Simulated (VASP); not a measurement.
# Ho (Im-3m) in VASP: a series of runs, part 2 of 2

VASP 6.6.1. The steps go on from the part before.

## (3) Single point, PBE, collinear spin, ferromagnetic start (volume scaled by 1.06)

File INCAR:

```
ALGO = Normal ; EDIFF = 1E-6
ENCUT = 520 ; GGA = PE
ISIF = 2 ; ISMEAR = -1
ISPIN = 2 ; LASPH = T
LCHARG = T ; LELF = T
LMAXMIX = 6 ; LORBIT = 11
LREAL = F ; LVHAR = T
LWAVE = F ; MAGMOM = 4
NBANDS = 20 ; NELM = 150
PREC = Accurate ; SIGMA = 0.08
```

File KPOINTS:

```
k-points
0
Gamma
  12 12 12
```

File POSCAR:

```
Ho
1.0
   -2.0915583504      2.0915583504      2.0915583504
    2.0915583504     -2.0915583504      2.0915583504
    2.0915583504      2.0915583504     -2.0915583504
Ho
1
Direct
    0.0000000000      0.0000000000      0.0000000000
```

Potentials or basis: VASP PAW PBE potentials, release 64 (Ho).

Started as:

```bash
cat potpaw_PBE.64/Ho/POTCAR > POTCAR
mpirun -np 1 vasp_std > vasp.out
```

OUTCAR:

```text
EDIFF = 1E-6
   ENCUT = 520
   GGA = PE
   ISIF = 2
   ISMEAR = -1
   ISPIN = 2
   LASPH = T
   LORBIT = 11
   LREAL = F
   NELM = 150
   PREC = Accurate

 ion  position               nearest neighbor table
   1  0.000  0.000  0.000-

  LATTYP: Found a body centered cubic cell.
 ALAT       =     4.1831167008

  Lattice vectors:

 A1 = (  -2.0915583504,   2.0915583504,   2.0915583504)
 A2 = (   2.0915583504,  -2.0915583504,   2.0915583504)
 A3 = (   2.0915583504,   2.0915583504,  -2.0915583504)

Analysis of symmetry for initial positions (statically):
=====================================================================
 Subroutine PRICEL returns:
 Original cell was already a primitive cell.

 Routine SETGRP: Setting up the symmetry group for a
 body centered cubic supercell.

 Subroutine GETGRP returns: Found 48 space group operations
 (whereof 48 operations were pure point group operations)
 out of a pool of 48 trial point group operations.

The static configuration has the point symmetry O_h .

Analysis of symmetry for dynamics (positions and initial velocities):
=====================================================================
 Subroutine PRICEL returns:
 Original cell was already a primitive cell.

 Routine SETGRP: Setting up the symmetry group for a
 body centered cubic supercell.

 Subroutine GETGRP returns: Found 48 space group operations
 (whereof 48 operations were pure point group operations)
 out of a pool of 48 trial point group operations.

The dynamic configuration has the point symmetry O_h .

Analysis of structural, dynamic, and magnetic symmetry:
=====================================================================
 Subroutine PRICEL returns:
 Original cell was already a primitive cell.

 Routine SETGRP: Setting up the symmetry group for a
 body centered cubic supercell.

 Subroutine GETGRP returns: Found 48 space group operations
 (whereof 48 operations were pure point group operations)
 out of a pool of 48 trial point group operations.

The overall configuration has the point symmetry O_h .

 Subroutine INISYM returns: Found 48 space group operations
 (whereof 48 operations are pure point group operations),
 and found     1 'primitive' translations

----------------------------------------------------------------------------------------

                                     Primitive cell

  volume of cell :      36.5991

  direct lattice vectors                    reciprocal lattice vectors
    -2.091558350  2.091558350  2.091558350     0.000000000  0.239056204  0.239056204
     2.091558350 -2.091558350  2.091558350     0.239056204  0.000000000  0.239056204
     2.091558350  2.091558350 -2.091558350     0.239056204  0.239056204  0.000000000

  length of vectors
     3.622685330  3.622685330  3.622685330     0.338076526  0.338076526  0.338076526

  position of ions in fractional coordinates (direct lattice)
     0.000000000  0.000000000  0.000000000

  ion indices of the primitive-cell ions
   primitive index   ion index
                 1           1

----------------------------------------------------------------------------------------

 KPOINTS: k-points

Automatic generation of k-mesh.
 Grid dimensions read from file:
 generate k-points for:   12   12   12

 Generating k-lattice:

  Cartesian coordinates                     Fractional coordinates (reciprocal lattice)
     0.000000000  0.019921350  0.019921350     0.083333333  0.000000000  0.000000000
[... 43 lines left out ...]
   total plane-waves  NPLWV =  21952
   dimension x,y,z NGX =    28 NGY =   28 NGZ =   28
   dimension x,y,z NGXF=    56 NGYF=   56 NGZF=   56
   ions per type =               1
   NGX,Y,Z   is equivalent  to a cutoff of  12.85, 12.85, 12.85 a.u.
   NGXF,Y,Z  is equivalent  to a cutoff of  25.70, 25.70, 25.70 a.u.
 SYSTEM =  unknown system
   PREC   = accura    normal or accurate (medium, high low for compatibility)
   ISTART =      0    job   : 0-new  1-cont  2-samecut
   ICHARG =      2    charge: 1-file 2-atom 10-const
   ISPIN  =      2    spin polarized calculation?
   LNONCOLLINEAR =      F non collinear calculations
   LSORBIT =      F    spin-orbit coupling
   LASPH  =      T    aspherical Exc in radial PAW
   ENCUT  =  520.0 eV  38.22 Ry    6.18 a.u.   6.74  6.74  6.74*2*pi/ulx,y,z
   NELM   =    150;   NELMIN=  2; NELMDL= -5     # of ELM steps
   EDIFF  = 0.1E-05   stopping-criterion for ELM
   LREAL  =      F    real-space projection
   EDIFFG = 0.1E-04   stopping-criterion for IOM
   NSW    =      0    number of steps for IOM
   IBRION =     -1    ionic relax: 0-MD 1-quasi-New 2-CG
   NFREE  =      0    steps in history (QN), initial steepest desc. (CG)
   ISIF   =      2    stress and relaxation
   ISYM   =      2    0-nonsym 1-usesym 2-fastsym
   POTIM  = 0.5000    time-step for ionic-motion
   TEBEG  =    0.0;   TEEND  =   0.0 temperature during run
   PSTRESS=    0.0 pullay stress
   NELECT =      21.0000    total number of electrons
   NUPDOWN=      -1.0000    fix difference up-down
   EMIN   =  10.00;   EMAX   =-10.00  energy-range for DOS
   EFERMI =   0.00;   METHOD = LEGACY
   ISMEAR =    -1;   SIGMA  =   0.08  broadening in eV -4-tet -1-fermi 0-gaus
   EFERMI_NEDOS =   21; number of points for ismear=-14 and -15
   IALGO  =     38    algorithm
   IMIX   =      4    mixing-type and parameters
     AMIX     =   0.40;   BMIX     =  1.00
     AMIX_MAG =   1.60;   BMIX_MAG =  1.00
  volume/ion in A,a.u.               =      36.60       246.98
  Fermi-wavevector in a.u.,A,eV,Ry     =   1.360373  2.570732 25.179135  1.850614
  Thomas-Fermi vector in A             =   2.487041
   LORBIT       =     11    0 simple, 1 ext, 2 COOP (PROOUT), +10 PAW based schemes
   GGA     = PE    functional components
   LHFCALC =     F    Hartree Fock is set to
   AEXX    =    0.0000 exact exchange contribution
   IVDW    =     0    specifies the selected vdW correction
   LEPSILON=     F    determine dielectric tensor
   LRPA    =     F    only Hartree local field effects (RPA)
 spin polarized calculation
  energy-cutoff  :      520.00
  volume of cell :       36.60
 maximum number of plane-waves:       997
   NGX = 13   NGY = 13   NGZ = 13

 number of electron      21.0000000 magnetization       3.6908078

 Free energy of the ion-electron system (eV)
  ---------------------------------------------------
  ext. energy  EPLUGINS =         0.00000000
  ---------------------------------------------------
  free energy    TOTEN  =        -6.48506593 eV

  energy without entropy =       -6.34502519  energy(sigma->0) =       -6.41504556

 E-fermi :   2.1386     XC(G=0):  -9.4347

 val. band max:        2.1376444356   @ k =   0.3333   0.2500   0.0833
 cond. band min:       2.1451958143   @ k =   0.3333   0.2500   0.0833
 fundamental gap:      0.0075513787
 Fermi energy:         2.1385742896

 spin component 1

 k-point     1 :       0.0000    0.0000    0.0000
  band No.  band energies     occupation
      1     -46.4646      1.00000
      2     -21.2463      1.00000
      3     -21.2463      1.00000
      4     -21.2463      1.00000
      5      -2.9897      1.00000
      6      -1.1766      1.00000
[... 541 lines left out ...]
     19      10.4769      0.00000
     20      12.0604      0.00000

 [... further k-points ...]

 spin component 2

 k-point     1 :       0.0000    0.0000    0.0000
  band No.  band energies     occupation
      1     -44.8773      1.00000
      2     -20.0910      1.00000
      3     -20.0910      1.00000
      4     -20.0910      1.00000
      5      -2.6976      1.00000
      6       1.2277      0.99999
[... 541 lines left out ...]
     19      10.8508      0.00000
     20      12.5853      0.00000

 [... further k-points ...]
[... 5 lines left out ...]
  --------------------------------------------------------------------------------------
  -------------------------------------------------------------------------------------
  Total       -0.2901544     -0.2901544     -0.2901544      0.0000000      0.0000000      0.0000000
  in kB      -12.7019316    -12.7019316    -12.7019316      0.0000000      0.0000000      0.0000000
  external PRESSURE =     -12.7019316 kB  Pullay stress =       0.0000000 kB

 VOLUME and BASIS-vectors are now :
 -----------------------------------------------------------------------------
  energy-cutoff  :      520.00
  volume of cell :       36.60
      direct lattice vectors                 reciprocal lattice vectors
    -2.091558350  2.091558350  2.091558350     0.000000000  0.239056204  0.239056204
     2.091558350 -2.091558350  2.091558350     0.239056204  0.000000000  0.239056204
     2.091558350  2.091558350 -2.091558350     0.239056204  0.239056204  0.000000000

 POSITION                                       TOTAL-FORCE (eV/Angst)
 -----------------------------------------------------------------------------------
      0.00000      0.00000      0.00000        -0.000000      0.000000      0.000000
 -----------------------------------------------------------------------------------
    total drift:                                0.000000     -0.000000      0.000000

  FREE ENERGIE OF THE ION-ELECTRON SYSTEM (eV)
  ---------------------------------------------------
  free  energy   TOTEN  =        -6.4850659253 eV

  energy  without entropy=       -6.3450251936  energy(sigma->0) =       -6.41504556

 total charge

# of ion       s       p       d       f       tot
--------------------------------------------------
    1        2.113   5.712   0.340  10.338  18.502

 magnetization (x)

# of ion       s       p       d       f       tot
--------------------------------------------------
    1        0.003  -0.017   0.053   3.465   3.503
```

stdout:

```text
POSCAR found type information on POSCAR Ho
 POSCAR found :  1 types and       1 ions
 scaLAPACK will be used
 LDA part: xc-table for (Slater+PW92), standard interpolation
 POSCAR, INCAR and KPOINTS ok, starting setup
 FFT: planning ... GRIDC
 FFT: planning ... GRID_SOFT
 FFT: planning ... GRID
 WAVECAR not read
 entering main loop
```

Run time: 5.9 min. Hardware: 1 thread of AMD EPYC 7R13, shared host; peak memory 0.21 GiB.

What came out:

- Free energy: -6.4851 eV
- Pressure: -1.3 GPa
- Net moment: 3.69 μB per cell
- Site moments: Ho +3.50 μB
- Valence electrons inside the program's atomic spheres: Ho 18.50

Caveat: the magnetic or orbital state may not be the lowest; spin-orbit coupling is left out, which moves the levels of the heavy elements. The state reached can hang on the start; a lower one may exist.
